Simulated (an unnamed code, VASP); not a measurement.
**Two plane-wave programs on Cd3SeS2**

```xyz
6
Lattice="-2.1276 2.1276 9.0157 2.1276 -2.1276 9.0157 2.1276 2.1276 -9.0157" Properties=species:S:1:pos:R:3 pbc="T T T"
Cd    0.0000    0.0000   15.1262
Cd    0.0000    0.0000    9.0157
Cd    0.0000    0.0000    2.9053
Se    2.1276    0.0000    4.5079
S     0.0000    2.1276    1.4506
S     0.0000    2.1276    7.5651
```

Alike in both runs: functional PBE; k mesh 10 × 10 × 10; occupations gaussian, width 0.02 eV; no spin polarisation.

The unnamed code relaxed the structure, and its values are those at the end. VASP's run is a single point on that final structure, the one shown.

```csv
,VASP,unnamed code
version,VASP 6.6.1,unnamed code
potentials or method,"VASP PAW PBE potentials, release 64 (Cd, Se, S)","scalar-relativistic, plane waves, PAW"
plane-wave cutoff (eV),520,420
valence electrons in the cell,54,88
```

|  | VASP | unnamed code | unnamed code less VASP |
| --- | --- | --- | --- |
| gap on the k mesh at the Fermi level (eV) | 0.80 | 0.80 | 0.000 |
| least direct gap on the mesh (eV) | 0.80 | 0.80 | 0.000 |
| pressure (GPa) | 0.3 | 0.0 | -0.28 |

With one functional, cell and mesh, what is left measures potentials, basis and numerics. VASP's potentials hold 54 valence electrons a cell and the unnamed code's 88, so a difference there can come from the potentials and not from the codes.

Time and hardware:

- unnamed code: 23 s of wall time on 4 threads of an Intel Xeon 6975P-C (Granite Rapids), started by `dft run input.yaml --threads 4 --pin off --max-ram 8192MiB --backend cpu --events-out ev --progress --plain --runs-dir out`.

Each run was timed once on a host shared with other jobs, which can slow it. The unnamed code's time covers its whole relaxation, of 2 steps. The unnamed code was a development build. These times show the scale of the cost.
